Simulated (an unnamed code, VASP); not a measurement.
**One calculation of P, two programs**

```xyz
4
Lattice="4.6275 0.0000 0.0000 0.0000 3.2919 0.0000 0.0000 0.0000 27.8196" Properties=species:S:1:pos:R:3 pbc="T T T"
P     0.4222    0.0000   10.5418
P     1.8915    1.6459   10.5418
P     2.7360    1.6459    8.4582
P     4.2053    0.0000    8.4582
```

Alike in both runs: task single point; functional r2SCAN; k mesh 6 × 8 × 1; no spin polarisation.

|  | VASP | unnamed code |
| --- | --- | --- |
| version | VASP 6.6.1 | unnamed code |
| potentials or method | VASP PAW PBE potentials, release 64 (P) | plane waves, PAW |
| plane-wave cutoff (eV) | 520 | 500 |
| occupations | gaussian, width 0.01 eV | fixed |
| valence electrons in the cell | 20 | 20 |

```tsv
	VASP	unnamed code	unnamed code less VASP
gap on the k mesh at the Fermi level (eV)	1.12	1.09	-0.028
rms of the force components (eV/Å)	0.057	0.001	-0.0553
```

VASP's potentials were made for PBE, not for r2SCAN. Atom by atom the forces differ by 0.057 eV/Å (rms over components).

Time and hardware:

|  | VASP | unnamed code |
| --- | --- | --- |
| wall time | not given | 10 s |
| run on | 1 core | 4 threads |
| processor | AMD EPYC 9R45 (Zen 5) | Arm Neoverse V1 |
| launch command | `mpirun -np 1 vasp_std > vasp.out` | `dft run input.yaml --threads 4 --pin off --max-ram 5529MiB --backend cpu --events-out ev --progress --plain --runs-dir out` |

Each time is that of a single run on a shared host, so it is rough. A run may also have computed things that aren't shown. The unnamed code was a development build.
